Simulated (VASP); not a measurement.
# AlMoW3 (P6/mmm) in VASP: single point with PBE

Aim: the single point of AlMoW3 with PBE.

Everything below comes from runs of VASP 6.6.1. Logs are shortened: lines on timing, memory, paths and dates and some standing lists are left out, and cuts for length are marked.

### 1 The cell of the first run

The structure is hexagonal, space group P6/mmm (No. 191). The conventional cell has a = 5.291 Å, b = 5.291 Å, c = 5.003 Å, α = 90.00°, β = 90.00°, γ = 120.00°. Al (site symmetry 6/mmm) has 2 Mo at 2.50 Å within 3.3 Å. Within 3.3 Å of Mo (site symmetry 6/mmm) lie 2 Al at 2.50 Å and 6 W at 2.65 Å. Within 3.5 Å of W (site symmetry mmm) lie 4 W at 2.65 Å and 2 Mo at 2.65 Å.

The cell was generated, and may not be a known phase.

### 2 Single point, PBE

Input file INCAR:

```
PREC     = Accurate       # precision mode
ENCUT    = 500            # plane-wave cutoff, eV
EDIFF    = 1E-6           # SCF threshold, eV
ISMEAR   = 0              # smearing method
SIGMA    = 0.2            # smearing width, eV
LREAL    = F              # projectors in reciprocal space
LASPH    = T              # aspherical terms in the spheres
NELM     = 120            # most SCF steps
ALGO     = Normal         # electronic algorithm
ISIF     = 2              # what is computed and relaxed
LWAVE    = F              # write WAVECAR
LCHARG   = T              # write CHGCAR
GGA      = PE             # functional
LELF     = T              # ELF
LVHAR    = T            
NBANDS   = 38             # bands
GGA_COMPAT= F
```

Input file KPOINTS:

```
Automatic mesh
0
Gamma
  4 4 3
```

Input file POSCAR:

```
AlMoW3
1.0
    5.2910621913      0.0000000000      0.0000000000
   -2.6455310956      4.5821942706      0.0000000000
    0.0000000000      0.0000000000      5.0025054030
Al Mo W
1 1 3
Direct
    0.0000000000      0.0000000000      0.0000000000
    0.0000000000      0.0000000000      0.5000000000
    0.5000000000      0.0000000000      0.5000000000
    0.0000000000      0.5000000000      0.5000000000
    0.5000000000      0.5000000000      0.5000000000
```

Potentials or basis: VASP PAW PBE potentials, release 64 (Al, Mo_sv, W_sv).

Command:

```bash
> cat potpaw_PBE.64/Al/POTCAR potpaw_PBE.64/Mo_sv/POTCAR potpaw_PBE.64/W_sv/POTCAR > POTCAR
> mpirun -np 1 vasp_std > vasp.out
```

OUTCAR:

```text
PREC = Accurate
   ENCUT = 500
   EDIFF = 1E-6
   ISMEAR = 0
   LREAL = F
   LASPH = T
   NELM = 120
   ISIF = 2
   GGA = PE

 ion  position               nearest neighbor table
   1  0.000  0.000  0.000-   2 2.50   2 2.50
   2  0.000  0.000  0.500-   1 2.50   1 2.50   4 2.65   4 2.65   5 2.65   5 2.65   3 2.65   3 2.65

   3  0.500  0.000  0.500-   5 2.65   5 2.65   4 2.65   4 2.65   2 2.65   2 2.65
   4  0.000  0.500  0.500-   2 2.65   2 2.65   3 2.65   3 2.65   5 2.65   5 2.65
   5  0.500  0.500  0.500-   3 2.65   3 2.65   2 2.65   2 2.65   4 2.65   4 2.65

  LATTYP: Found a hexagonal cell.
 ALAT       =     5.2910621913
 C/A-ratio  =     0.9454633535

  Lattice vectors:

 A1 = (   5.2910621913,   0.0000000000,   0.0000000000)
 A2 = (  -2.6455310956,   4.5821942706,   0.0000000000)
 A3 = (   0.0000000000,   0.0000000000,   5.0025054030)

Analysis of symmetry for initial positions (statically):
=====================================================================
 Subroutine PRICEL returns:
 Original cell was already a primitive cell.

 Routine SETGRP: Setting up the symmetry group for a
 hexagonal supercell.

 Subroutine GETGRP returns: Found 24 space group operations
 (whereof 24 operations were pure point group operations)
 out of a pool of 24 trial point group operations.

The static configuration has the point symmetry D_6h.

Analysis of symmetry for dynamics (positions and initial velocities):
=====================================================================
 Subroutine PRICEL returns:
 Original cell was already a primitive cell.

 Routine SETGRP: Setting up the symmetry group for a
 hexagonal supercell.

 Subroutine GETGRP returns: Found 24 space group operations
 (whereof 24 operations were pure point group operations)
 out of a pool of 24 trial point group operations.

The dynamic configuration has the point symmetry D_6h.

 Subroutine INISYM returns: Found 24 space group operations
 (whereof 24 operations are pure point group operations),
 and found     1 'primitive' translations

----------------------------------------------------------------------------------------

                                     Primitive cell

  volume of cell :     121.2841

  direct lattice vectors                    reciprocal lattice vectors
     5.291062191  0.000000000  0.000000000     0.188997967  0.109118027  0.000000000
    -2.645531096  4.582194271  0.000000000     0.000000000  0.218236055  0.000000000
     0.000000000  0.000000000  5.002505403     0.000000000  0.000000000  0.199899834

  length of vectors
     5.291062191  5.291062191  5.002505403     0.218236055  0.218236055  0.199899834

  position of ions in fractional coordinates (direct lattice)
     0.000000000  0.000000000  0.000000000
     0.000000000  0.000000000  0.500000000
     0.500000000  0.000000000  0.500000000
     0.000000000  0.500000000  0.500000000
     0.500000000  0.500000000  0.500000000

  ion indices of the primitive-cell ions
   primitive index   ion index
                 1           1
                 2           2
                 3           3
                 4           4
                 5           5

----------------------------------------------------------------------------------------

 KPOINTS: Automatic mesh

Automatic generation of k-mesh.
 Grid dimensions read from file:
 generate k-points for:    4    4    3

 Generating k-lattice:

  Cartesian coordinates                     Fractional coordinates (reciprocal lattice)
     0.047249492  0.027279507  0.000000000     0.250000000  0.000000000  0.000000000
     0.000000000  0.054559014  0.000000000     0.000000000  0.250000000  0.000000000
     0.000000000  0.000000000  0.066633278     0.000000000  0.000000000  0.333333333

  Length of vectors
     0.054559014  0.054559014  0.066633278

  Shift w.r.t. Gamma in fractional coordinates (k-lattice)
     0.000000000  0.000000000  0.000000000

 Subroutine IBZKPT returns following result:
 ===========================================

 Found      8 irreducible k-points:

 Following reciprocal coordinates:
            Coordinates               Weight
  0.000000  0.000000  0.000000      1.000000
  0.250000  0.000000  0.000000      6.000000
  0.500000  0.000000  0.000000      3.000000
  0.250000  0.250000  0.000000      6.000000
  0.000000  0.000000  0.333333      2.000000
  0.250000  0.000000  0.333333     12.000000
  0.500000  0.000000  0.333333      6.000000
  0.250000  0.250000  0.333333     12.000000
   k-points           NKPTS =      8   k-points in BZ     NKDIM =      8   number of bands    NBANDS=     38
   number of dos      NEDOS =    301   number of ions     NIONS =      5
   total plane-waves  NPLWV =  57600
   dimension x,y,z NGX =    40 NGY =   40 NGZ =   36
   dimension x,y,z NGXF=    80 NGYF=   80 NGZF=   72
   ions per type =               1   1   3
   NGX,Y,Z   is equivalent  to a cutoff of  12.57, 12.57, 11.96 a.u.
   NGXF,Y,Z  is equivalent  to a cutoff of  25.14, 25.14, 23.93 a.u.
 SYSTEM =  unknown system
   PREC   = accura    normal or accurate (medium, high low for compatibility)
   ISTART =      0    job   : 0-new  1-cont  2-samecut
   ICHARG =      2    charge: 1-file 2-atom 10-const
   ISPIN  =      1    spin polarized calculation?
   LNONCOLLINEAR =      F non collinear calculations
   LSORBIT =      F    spin-orbit coupling
   LASPH  =      T    aspherical Exc in radial PAW
   ENCUT  =  500.0 eV  36.75 Ry    6.06 a.u.   9.65  9.65  9.12*2*pi/ulx,y,z
   NELM   =    120;   NELMIN=  2; NELMDL= -5     # of ELM steps
   EDIFF  = 0.1E-05   stopping-criterion for ELM
   LREAL  =      F    real-space projection
   EDIFFG = 0.1E-04   stopping-criterion for IOM
   NSW    =      0    number of steps for IOM
   IBRION =     -1    ionic relax: 0-MD 1-quasi-New 2-CG
   NFREE  =      0    steps in history (QN), initial steepest desc. (CG)
   ISIF   =      2    stress and relaxation
   ISYM   =      2    0-nonsym 1-usesym 2-fastsym
   POTIM  = 0.5000    time-step for ionic-motion
   TEBEG  =    0.0;   TEEND  =   0.0 temperature during run
   PSTRESS=    0.0 pullay stress
   NELECT =      59.0000    total number of electrons
   NUPDOWN=      -1.0000    fix difference up-down
   EMIN   =  10.00;   EMAX   =-10.00  energy-range for DOS
   EFERMI =   0.00;   METHOD = LEGACY
   ISMEAR =     0;   SIGMA  =   0.20  broadening in eV -4-tet -1-fermi 0-gaus
   EFERMI_NEDOS =   21; number of points for ismear=-14 and -15
   IALGO  =     38    algorithm
   IMIX   =      4    mixing-type and parameters
     AMIX     =   0.40;   BMIX     =  1.00
     AMIX_MAG =   1.60;   BMIX_MAG =  1.00
  volume/ion in A,a.u.               =      24.26       163.69
  Fermi-wavevector in a.u.,A,eV,Ry     =   1.287530  2.433080 22.554851  1.657735
  Thomas-Fermi vector in A             =   2.419539
   LORBIT       =      0    0 simple, 1 ext, 2 COOP (PROOUT), +10 PAW based schemes
   GGA     = PE    functional components
   LHFCALC =     F    Hartree Fock is set to
   AEXX    =    0.0000 exact exchange contribution
   IVDW    =     0    specifies the selected vdW correction
   LEPSILON=     F    determine dielectric tensor
   LRPA    =     F    only Hartree local field effects (RPA)
 non-spin polarized calculation
 Gauss-broadening in eV      SIGMA  =   0.20
  energy-cutoff  :      500.00
  volume of cell :      121.28
 maximum number of plane-waves:      3098
 NGX is ok and might be reduce to    40

 number of electron      58.9999987 magnetization

 Free energy of the ion-electron system (eV)
  ---------------------------------------------------
  ext. energy  EPLUGINS =         0.00000000
  ---------------------------------------------------
  free energy    TOTEN  =       -45.20366552 eV

  energy without entropy =      -45.11709839  energy(sigma->0) =      -45.16038196

 E-fermi :   5.6017     XC(G=0): -10.2621

 val. band max:        5.5337681968   @ k =   0.2500   0.2500   0.0000
 cond. band min:       5.7130314038   @ k =   0.2500   0.2500   0.3333
 fundamental gap:      0.1792632069
 Fermi energy:         5.6017326357

 k-point     1 :       0.0000    0.0000    0.0000
  band No.  band energies     occupation
      1     -68.4239      2.00000
      2     -68.2893      2.00000
      3     -68.2893      2.00000
      4     -54.6502      2.00000
      5     -33.3383      2.00000
      6     -33.0038      2.00000
[... 30 lines left out ...]
     37       9.2740      0.00000
     38       9.2741      0.00000

 k-point     2 :       0.2500    0.0000    0.0000
  band No.  band energies     occupation
      1     -68.4069      2.00000
      2     -68.3066      2.00000
      3     -68.2894      2.00000
      4     -54.6512      2.00000
      5     -33.1913      2.00000
      6     -32.9099      2.00000
[... 30 lines left out ...]
     37       9.0228      0.00000
     38       9.0443      0.00000

 k-point     3 :       0.5000    0.0000    0.0000
  band No.  band energies     occupation
      1     -68.3792      2.00000
      2     -68.3345      2.00000
      3     -68.2894      2.00000
      4     -54.6522      2.00000
      5     -33.0542      2.00000
      6     -32.7799      2.00000
[... 30 lines left out ...]
     37       8.2991      0.00000
     38       8.6753      0.00000

 k-point     4 :       0.2500    0.2500    0.0000
  band No.  band energies     occupation
      1     -68.3792      2.00000
      2     -68.3344      2.00000
      3     -68.2894      2.00000
      4     -54.6522      2.00000
      5     -32.9744      2.00000
      6     -32.8244      2.00000
[... 30 lines left out ...]
     37       8.4478      0.00000
     38       9.1206      0.00000

 k-point     5 :       0.0000    0.0000    0.3333
  band No.  band energies     occupation
      1     -68.4239      2.00000
      2     -68.2893      2.00000
      3     -68.2893      2.00000
      4     -54.6501      2.00000
      5     -33.3382      2.00000
      6     -33.0038      2.00000
[... 30 lines left out ...]
     37       8.9873      0.00000
     38       9.2659      0.00000

 k-point     6 :       0.2500    0.0000    0.3333
  band No.  band energies     occupation
      1     -68.4069      2.00000
      2     -68.3066      2.00000
      3     -68.2893      2.00000
      4     -54.6511      2.00000
      5     -33.1912      2.00000
      6     -32.9099      2.00000
[... 30 lines left out ...]
     37       7.9548      0.00000
     38       8.9783      0.00000

 k-point     7 :       0.5000    0.0000    0.3333
  band No.  band energies     occupation
      1     -68.3792      2.00000
      2     -68.3345      2.00000
      3     -68.2894      2.00000
      4     -54.6521      2.00000
      5     -33.0541      2.00000
      6     -32.7802      2.00000
[... 30 lines left out ...]
     37       8.1415      0.00000
     38       8.2622      0.00000

 k-point     8 :       0.2500    0.2500    0.3333
  band No.  band energies     occupation
      1     -68.3792      2.00000
      2     -68.3344      2.00000
      3     -68.2894      2.00000
      4     -54.6521      2.00000
      5     -32.9743      2.00000
      6     -32.8243      2.00000
[... 30 lines left out ...]
     37       7.6283      0.00000
     38       8.4215      0.00000

------------------------ aborting loop because EDIFF is reached ----------------------------------------

  FORCE on cell =-STRESS in cart. coord.  units (eV):
  Direction    XX          YY          ZZ          XY          YZ          ZX
  --------------------------------------------------------------------------------------
  -------------------------------------------------------------------------------------
  Total        0.3382254      0.3382254     -0.0377257      0.0000000     -0.0000000     -0.0000000
  in kB        4.4679975      4.4679975     -0.4983606      0.0000000     -0.0000000     -0.0000000
  external PRESSURE =       2.8125448 kB  Pullay stress =       0.0000000 kB

 VOLUME and BASIS-vectors are now :
 -----------------------------------------------------------------------------
  energy-cutoff  :      500.00
  volume of cell :      121.28
      direct lattice vectors                 reciprocal lattice vectors
     5.291062191  0.000000000  0.000000000     0.188997967  0.109118027  0.000000000
    -2.645531096  4.582194271  0.000000000     0.000000000  0.218236055  0.000000000
     0.000000000  0.000000000  5.002505403     0.000000000  0.000000000  0.199899834

 POSITION                                       TOTAL-FORCE (eV/Angst)
 -----------------------------------------------------------------------------------
      0.00000      0.00000      0.00000         0.000000      0.000000      0.000000
      0.00000      0.00000      2.50125         0.000000      0.000000      0.000000
      2.64553      0.00000      2.50125         0.000000      0.000000      0.000000
     -1.32277      2.29110      2.50125         0.000000      0.000000      0.000000
      1.32277      2.29110      2.50125        -0.000000      0.000000      0.000000
 -----------------------------------------------------------------------------------
    total drift:                               -0.000000      0.000000     -0.000000

  FREE ENERGIE OF THE ION-ELECTRON SYSTEM (eV)
  ---------------------------------------------------
  free  energy   TOTEN  =       -45.2036655238 eV

  energy  without entropy=      -45.1170983945  energy(sigma->0) =      -45.16038196
```

Wall time 51 s (1 thread of Intel Xeon 8481C, shared host); peak memory 0.24 GiB.

What came out:

- Free energy: -45.2037 eV
- Pressure: 0.3 GPa
- Band gap on the k mesh: zero (an odd number of electrons rules out a gap without spin polarisation)

Stress tensor (GPa, compression positive):
```
 0.45  0.00  0.00
 0.00  0.45  0.00
 0.00  0.00 -0.05
```

Levels at points of the mesh, in eV from the Fermi level:
| k point | band 26 | band 27 | band 28 | band 29 | band 30 | band 31 | band 32 | band 33 |
| --- | --- | --- | --- | --- | --- | --- | --- | --- |
| (0.00, 0.00, 0.00) | -0.21 | -0.21 | -0.12 | 0.41 | 0.41 | 0.82 | 0.82 | 2.14 |
| (0.50, 0.00, 0.00) | -1.64 | -1.64 | -1.30 | -0.72 | -0.64 | -0.12 | 0.24 | 0.28 |

Caveat: the k points lie up to 0.42 Å⁻¹ apart, too coarse for converged energies and pressures of a metal; spin-orbit coupling is left out, which moves the levels of the heavy elements.

The gap in the log of VASP goes by the Fermi energy; the results here count the filled bands.